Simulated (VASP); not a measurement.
# SnO2 in VASP: notebook

Runs on SnO2. Level: PBE. Tasks: single point.

Program: VASP 6.6.1. These are calculated values, not measurements. Logs are shortened: lines on timing, memory, paths and dates and some standing lists are left out, and cuts for length are marked.

### 1 The cell of the first run

The typed cell holds 6 atoms: a = 4.964 Å, b = 4.964 Å, c = 3.063 Å, α = 90.00°, β = 90.00°, γ = 90.00°.

### 2 Single point, PBE

File INCAR:

```
ALGO     = Normal         # electronic algorithm
EDIFF    = 1E-6           # SCF threshold, eV
ENCUT    = 520            # plane-wave cutoff, eV
GGA      = PE             # functional
ISIF     = 2              # what is computed and relaxed
ISMEAR   = 0              # smearing method
LASPH    = True           # aspherical terms in the spheres
LCHARG   = False          # write CHGCAR
LREAL    = False          # projectors in reciprocal space
LWAVE    = False          # write WAVECAR
NBANDS   = 35             # bands
NELM     = 60             # most SCF steps
PREC     = Accurate       # precision mode
SIGMA    = 0.05           # smearing width, eV
```

File KPOINTS:

```
k-points
0
Gamma
  6 6 8
```

File POSCAR:

```
SnO2
1.0
    4.9639256357      0.0000000000      0.0000000000
    0.0000000000      4.9639396849      0.0000000000
    0.0000000000      0.0000000000      3.0627421172
Sn O
2 4
Direct
    0.5000000000      0.5000000000      0.5000000000
    0.0000000000      0.0000000000      0.0000000000
    0.2919258790      0.2919837714      0.0000000000
    0.7919258790      0.2080162286      0.5000000000
    0.2080741210      0.7919837714      0.5000000000
    0.7080741210      0.7080162286      0.0000000000
```

Potentials or basis: VASP PAW PBE potentials, release 64 (Sn_d, O).

Run with:

```sh
cat potpaw_PBE.64/Sn_d/POTCAR potpaw_PBE.64/O/POTCAR > POTCAR
mpirun -np 1 vasp_std > vasp.out
```

OUTCAR:

```text
EDIFF = 1E-6
   ENCUT = 520
   GGA = PE
   ISIF = 2
   ISMEAR = 0
   LASPH = True
   LREAL = False
   NELM = 60
   PREC = Accurate

 ion  position               nearest neighbor table
   1  0.500  0.500  0.500-   4 2.05   5 2.05   3 2.12   6 2.12   3 2.12   6 2.12
   2  0.000  0.000  0.000-   3 2.05   6 2.05   5 2.12   4 2.12   4 2.12   5 2.12
   3  0.292  0.292  0.000-   2 2.05   1 2.12   1 2.12
   4  0.792  0.208  0.500-   1 2.05   2 2.12   2 2.12
   5  0.208  0.792  0.500-   1 2.05   2 2.12   2 2.12
   6  0.708  0.708  0.000-   2 2.05   1 2.12   1 2.12

  LATTYP: Found a simple tetragonal cell.
 ALAT       =     4.9639256357
 C/A-ratio  =     0.6170000000

  Lattice vectors:

 A1 = (   4.9639256357,   0.0000000000,   0.0000000000)
 A2 = (   0.0000000000,   4.9639396849,   0.0000000000)
 A3 = (   0.0000000000,   0.0000000000,   3.0627421172)

Analysis of symmetry for initial positions (statically):
=====================================================================
 Subroutine PRICEL returns:
 Original cell was already a primitive cell.

 Routine SETGRP: Setting up the symmetry group for a
 simple tetragonal supercell.

 Subroutine GETGRP returns: Found  8 space group operations
 (whereof  4 operations were pure point group operations)
 out of a pool of 16 trial point group operations.

The static configuration has the point symmetry C_2h.
 The point group associated with its full space group is D_2h.

Analysis of symmetry for dynamics (positions and initial velocities):
=====================================================================
 Subroutine PRICEL returns:
 Original cell was already a primitive cell.

 Routine SETGRP: Setting up the symmetry group for a
 simple tetragonal supercell.

 Subroutine GETGRP returns: Found  8 space group operations
 (whereof  4 operations were pure point group operations)
 out of a pool of 16 trial point group operations.

The dynamic configuration has the point symmetry C_2h.
 The point group associated with its full space group is D_2h.

 Subroutine INISYM returns: Found  8 space group operations
 (whereof  4 operations are pure point group operations),
 and found     1 'primitive' translations

----------------------------------------------------------------------------------------

                                     Primitive cell

  volume of cell :      75.4679

  direct lattice vectors                    reciprocal lattice vectors
     4.963925636  0.000000000  0.000000000     0.201453461  0.000000000  0.000000000
     0.000000000  4.963939685  0.000000000     0.000000000  0.201452891  0.000000000
     0.000000000  0.000000000  3.062742117     0.000000000  0.000000000  0.326504799

  length of vectors
     4.963925636  4.963939685  3.062742117     0.201453461  0.201452891  0.326504799

  position of ions in fractional coordinates (direct lattice)
     0.500000000  0.500000000  0.500000000
     0.000000000  0.000000000  0.000000000
     0.291925879  0.291983771  0.000000000
     0.791925879  0.208016229  0.500000000
     0.208074121  0.791983771  0.500000000
     0.708074121  0.708016229  0.000000000

  ion indices of the primitive-cell ions
   primitive index   ion index
                 1           1
                 2           2
                 3           3
                 4           4
                 5           5
                 6           6

----------------------------------------------------------------------------------------

 KPOINTS: k-points

Automatic generation of k-mesh.
 Grid dimensions read from file:
 generate k-points for:    6    6    8

 Generating k-lattice:

  Cartesian coordinates                     Fractional coordinates (reciprocal lattice)
     0.033575577  0.000000000  0.000000000     0.166666667  0.000000000  0.000000000
     0.000000000  0.033575482  0.000000000     0.000000000  0.166666667  0.000000000
     0.000000000  0.000000000  0.040813100     0.000000000  0.000000000  0.125000000

  Length of vectors
     0.033575577  0.033575482  0.040813100

  Shift w.r.t. Gamma in fractional coordinates (k-lattice)
     0.000000000  0.000000000  0.000000000

 Subroutine IBZKPT returns following result:
 ===========================================

 Found     80 irreducible k-points:

 Following reciprocal coordinates:
            Coordinates               Weight
  0.000000  0.000000  0.000000      1.000000
  0.166667  0.000000  0.000000      2.000000
  0.000000  0.166667  0.000000      2.000000
  0.333333  0.000000  0.000000      2.000000
  0.000000  0.333333  0.000000      2.000000
  0.500000  0.000000  0.000000      1.000000
[... 16 lines left out ...]
  0.000000  0.500000  0.125000      2.000000
  0.166667  0.166667  0.125000      8.000000
 [... further k-points ...]
   k-points           NKPTS =     80   k-points in BZ     NKDIM =     80   number of bands    NBANDS=     35
   number of dos      NEDOS =    301   number of ions     NIONS =      6
   total plane-waves  NPLWV =  38400
   dimension x,y,z NGX =    40 NGY =   40 NGZ =   24
   dimension x,y,z NGXF=    80 NGYF=   80 NGZF=   48
   ions per type =               2   4
   NGX,Y,Z   is equivalent  to a cutoff of  13.40, 13.40, 13.03 a.u.
   NGXF,Y,Z  is equivalent  to a cutoff of  26.79, 26.79, 26.05 a.u.
 SYSTEM =  unknown system
   PREC   = accura    normal or accurate (medium, high low for compatibility)
   ISTART =      0    job   : 0-new  1-cont  2-samecut
   ICHARG =      2    charge: 1-file 2-atom 10-const
   ISPIN  =      1    spin polarized calculation?
   LNONCOLLINEAR =      F non collinear calculations
   LSORBIT =      F    spin-orbit coupling
   LASPH  =      T    aspherical Exc in radial PAW
   ENCUT  =  520.0 eV  38.22 Ry    6.18 a.u.   9.23  9.23  5.69*2*pi/ulx,y,z
   NELM   =     60;   NELMIN=  2; NELMDL= -5     # of ELM steps
   EDIFF  = 0.1E-05   stopping-criterion for ELM
   LREAL  =      F    real-space projection
   EDIFFG = 0.1E-04   stopping-criterion for IOM
   NSW    =      0    number of steps for IOM
   IBRION =     -1    ionic relax: 0-MD 1-quasi-New 2-CG
   NFREE  =      0    steps in history (QN), initial steepest desc. (CG)
   ISIF   =      2    stress and relaxation
   ISYM   =      2    0-nonsym 1-usesym 2-fastsym
   POTIM  = 0.5000    time-step for ionic-motion
   TEBEG  =    0.0;   TEEND  =   0.0 temperature during run
   PSTRESS=    0.0 pullay stress
   NELECT =      52.0000    total number of electrons
   NUPDOWN=      -1.0000    fix difference up-down
   EMIN   =  10.00;   EMAX   =-10.00  energy-range for DOS
   EFERMI =   0.00;   METHOD = LEGACY
   ISMEAR =     0;   SIGMA  =   0.05  broadening in eV -4-tet -1-fermi 0-gaus
   EFERMI_NEDOS =   21; number of points for ismear=-14 and -15
   IALGO  =     38    algorithm
   IMIX   =      4    mixing-type and parameters
     AMIX     =   0.40;   BMIX     =  1.00
     AMIX_MAG =   1.60;   BMIX_MAG =  1.00
  volume/ion in A,a.u.               =      12.58        84.88
  Fermi-wavevector in a.u.,A,eV,Ry     =   1.445956  2.732461 28.446926  2.090790
  Thomas-Fermi vector in A             =   2.564080
   LORBIT       =      0    0 simple, 1 ext, 2 COOP (PROOUT), +10 PAW based schemes
   GGA     = PE    functional components
   LHFCALC =     F    Hartree Fock is set to
   AEXX    =    0.0000 exact exchange contribution
   IVDW    =     0    specifies the selected vdW correction
   LEPSILON=     F    determine dielectric tensor
   LRPA    =     F    only Hartree local field effects (RPA)
 non-spin polarized calculation
 Gauss-broadening in eV      SIGMA  =   0.05
  energy-cutoff  :      520.00
  volume of cell :       75.47
 maximum number of plane-waves:      2063
 NGX is ok and might be reduce to    40

 number of electron      52.0000014 magnetization

 Free energy of the ion-electron system (eV)
  ---------------------------------------------------
  ext. energy  EPLUGINS =         0.00000000
  ---------------------------------------------------
  free energy    TOTEN  =       -36.75610285 eV

  energy without entropy =      -36.75610285  energy(sigma->0) =      -36.75610285

 E-fermi :   5.7594     XC(G=0): -10.9709

 val. band max:        5.5855617349   @ k =   0.0000   0.0000   0.0000
 cond. band min:       5.9333894436   @ k =   0.0000   0.0000   0.0000
 fundamental gap:      0.3478277087
 Fermi energy:         5.7594138448

 k-point     1 :       0.0000    0.0000    0.0000
  band No.  band energies     occupation
      1     -15.6933      2.00000
      2     -15.0848      2.00000
      3     -14.8538      2.00000
      4     -14.7392      2.00000
      5     -14.7392      2.00000
      6     -14.6960      2.00000
[... 27 lines left out ...]
     34      17.1037      0.00000
     35      17.1048      0.00000

 k-point     2 :       0.1667    0.0000    0.0000
  band No.  band energies     occupation
      1     -15.6578      2.00000
      2     -15.1237      2.00000
      3     -14.8506      2.00000
      4     -14.7374      2.00000
      5     -14.7374      2.00000
      6     -14.7278      2.00000
[... 27 lines left out ...]
     34      17.0686      0.00000
     35      17.0742      0.00000

 k-point     3 :       0.0000    0.1667    0.0000
  band No.  band energies     occupation
      1     -15.6578      2.00000
      2     -15.1237      2.00000
      3     -14.8506      2.00000
      4     -14.7374      2.00000
      5     -14.7374      2.00000
      6     -14.7278      2.00000
[... 27 lines left out ...]
     34      17.0692      0.00000
     35      17.0734      0.00000

 k-point     4 :       0.3333    0.0000    0.0000
  band No.  band energies     occupation
      1     -15.5560      2.00000
      2     -15.2413      2.00000
      3     -14.8403      2.00000
      4     -14.7830      2.00000
      5     -14.7337      2.00000
      6     -14.7335      2.00000
[... 27 lines left out ...]
     34      17.1137      0.00000
     35      17.2991      0.00000

 k-point     5 :       0.0000    0.3333    0.0000
  band No.  band energies     occupation
      1     -15.5560      2.00000
      2     -15.2413      2.00000
      3     -14.8403      2.00000
      4     -14.7830      2.00000
      5     -14.7337      2.00000
      6     -14.7335      2.00000
[... 638 lines left out ...]
 k-point    22 :       0.5000    0.0000    0.1250
  band No.  band energies     occupation
      1     -15.3746      2.00000
      2     -15.3746      2.00000
      3     -14.8652      2.00000
      4     -14.8652      2.00000
      5     -14.7531      2.00000
      6     -14.7531      2.00000
[... 27 lines left out ...]
     34      16.7235      0.00000
     35      17.8819      0.00000

 k-point    23 :       0.0000    0.5000    0.1250
  band No.  band energies     occupation
      1     -15.3746      2.00000
      2     -15.3746      2.00000
      3     -14.8652      2.00000
      4     -14.8652      2.00000
      5     -14.7531      2.00000
      6     -14.7531      2.00000
[... 27 lines left out ...]
     34      16.7233      0.00000
     35      17.8818      0.00000

 k-point    24 :       0.1667    0.1667    0.1250
  band No.  band energies     occupation
      1     -15.5717      2.00000
      2     -15.1304      2.00000
      3     -14.8652      2.00000
      4     -14.8633      2.00000
      5     -14.8080      2.00000
      6     -14.7094      2.00000
[... 27 lines left out ...]
     34      16.7839      0.00000
     35      17.0617      0.00000

 [... further k-points ...]

------------------------ aborting loop because EDIFF is reached ----------------------------------------

  FORCE on cell =-STRESS in cart. coord.  units (eV):
  Direction    XX          YY          ZZ          XY          YZ          ZX
  --------------------------------------------------------------------------------------
  -------------------------------------------------------------------------------------
  Total       -2.1915680     -2.1875157      5.6068669      0.0000000      0.0000000      0.0000000
  in kB      -46.5268172    -46.4407874    119.0333435      0.0000000      0.0000000      0.0000000
  external PRESSURE =       8.6885797 kB  Pullay stress =       0.0000000 kB

 VOLUME and BASIS-vectors are now :
 -----------------------------------------------------------------------------
  energy-cutoff  :      520.00
  volume of cell :       75.47
      direct lattice vectors                 reciprocal lattice vectors
     4.963925636  0.000000000  0.000000000     0.201453461  0.000000000  0.000000000
     0.000000000  4.963939685  0.000000000     0.000000000  0.201452891  0.000000000
     0.000000000  0.000000000  3.062742117     0.000000000  0.000000000  0.326504799

 POSITION                                       TOTAL-FORCE (eV/Angst)
 -----------------------------------------------------------------------------------
      2.48196      2.48197      1.53137         0.000000      0.000000      0.000000
      0.00000      0.00000      0.00000         0.000000      0.000000      0.000000
      1.44910      1.44939      0.00000         1.159141      1.158922     -0.000000
      3.93106      1.03258      1.53137         1.159141     -1.158922      0.000000
      1.03286      3.93136      1.53137        -1.159141      1.158922      0.000000
      3.51483      3.51455      0.00000        -1.159141     -1.158922      0.000000
 -----------------------------------------------------------------------------------
    total drift:                                0.000000      0.000000     -0.000000

  FREE ENERGIE OF THE ION-ELECTRON SYSTEM (eV)
  ---------------------------------------------------
  free  energy   TOTEN  =       -36.7561028488 eV

  energy  without entropy=      -36.7561028477  energy(sigma->0) =      -36.75610285
```

Wall time 2.5 min (1 thread of Intel Xeon Platinum 8375C at 2.90GHz (Ice Lake), shared host); peak memory 0.29 GiB.

What came out:

- Free energy: -36.7561 eV
- Pressure: 0.9 GPa
- Largest force: 1.639 eV/Å
- Band gap on the k mesh: 0.35 eV

Forces in eV/Å, atoms in the order of the input:
```
Sn   0.000  0.000  0.000
Sn   0.000  0.000  0.000
O    1.159  1.159  0.000
O    1.159 -1.159  0.000
O   -1.159  1.159  0.000
O   -1.159 -1.159  0.000
```

Caveat: the stress differs along the axes, from -5 to 12 GPa; semilocal functionals underestimate gaps, and a narrow one can read as zero; spin-orbit coupling is left out, which moves the levels of the heavy elements; forces of over 1 eV/Å act on the atoms, so gaps and moduli don't describe the material at rest.

(Part 1 of 2 ends here.)
